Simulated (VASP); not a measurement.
Write the native input for VASP 6.6.1 that does the following.

| Property | Result |
| --- | --- |
| Task | relaxation of the atoms |
| Functional | PBE |
| Potentials or basis | VASP PAW PBE potentials, release 64 (Y_sv, Li_sv) |
| Cutoff | 650 eV |
| k mesh | 6 × 6 × 1 |
| Occupations | gaussian, width 0.1 eV |
| Spin | no spin polarisation |
| Dipole correction | yes |
| Atoms held fixed (from 0) | [0, 1, 2, 3, 4, 5, 6, 7, 8, 9, 10, 11, 12, 13, 14, 15] |
| Further INCAR settings | ALGO = Normal; EDIFF = 1e-07; NELMDL = -8; IBRION = 2; EDIFFG = -0.025; NSW = 36 |
| Atoms held along some axes (from 0) | atom 16 along a and b |

The structure of LiY16 lies in POSCAR:

```
LiY16
1.0
    7.3129608298      0.0000000000      0.0000000000
   -3.6564804149      6.3332098555      0.0000000000
    0.0000000000      0.0000000000     23.9791506644
Y Li
16 1
Selective dynamics
Direct
    0.3333333333      0.1666666667      0.1668115796  F F F
    0.3333333333      0.6666666667      0.1668115796  F F F
    0.8333333333      0.1666666667      0.1668115796  F F F
    0.8333333333      0.6666666667      0.1668115796  F F F
    0.1666666667      0.3333333333      0.2851230030  F F F
    0.1666666667      0.8333333333      0.2851230030  F F F
    0.6666666667      0.3333333333      0.2851230030  F F F
    0.6666666667      0.8333333333      0.2851230030  F F F
    0.3333333333      0.1666666667      0.4049493640  F F F
    0.3333333333      0.6666666667      0.4049493640  F F F
    0.8333333333      0.1666666667      0.4049493640  F F F
    0.8333333333      0.6666666667      0.4049493640  F F F
    0.1666666667      0.3333333333      0.5204167086  F F F
    0.1666666667      0.8333333333      0.5204167086  F F F
    0.6666666667      0.3333333333      0.5204167086  F F F
    0.6666666667      0.8333333333      0.5204167086  F F F
    0.5000000000      0.5000000000      0.6155565848  F F T
```

One way to write it, as run:

INCAR

```
SYSTEM = LiY16
PREC = Accurate
ENCUT = 650
EDIFF = 1E-7
ISMEAR = 0
SIGMA = 0.1
LREAL = .False.
LASPH = .True.
NELM = 120
ALGO = Normal
ISIF = 2
LWAVE = .False.
LCHARG = .False.
LDIPOL = .True.
IDIPOL = 3
DIPOL = 0.5 0.5 0.360
GGA = PE
IBRION = 2
NSW = 36
EDIFFG = -0.025
GGA_COMPAT = .False.
NELMIN = 4
NELMDL = -8
KPAR = 8
```

KPOINTS

```
regular mesh
0
Gamma
  6 6 1
  0 0 0
```

Potentials or basis: VASP PAW PBE potentials, release 64 (Y_sv, Li_sv).

Run with:

```console
$ cat potpaw_PBE.64/Y_sv/POTCAR potpaw_PBE.64/Li_sv/POTCAR > POTCAR
$ mpirun -np 8 vasp_std > vasp.out
```

Results of the run:

* Energy gained by relaxing: 9.4 meV/atom
* Ionic steps: 4
* Band gap on the k mesh: zero (an odd number of electrons rules out a gap without spin polarisation)

It took 110 min on 8 MPI ranks on AMD EPYC 7R13 Processor (Zen 3) (shared host), peak memory 2.2 GiB a rank.
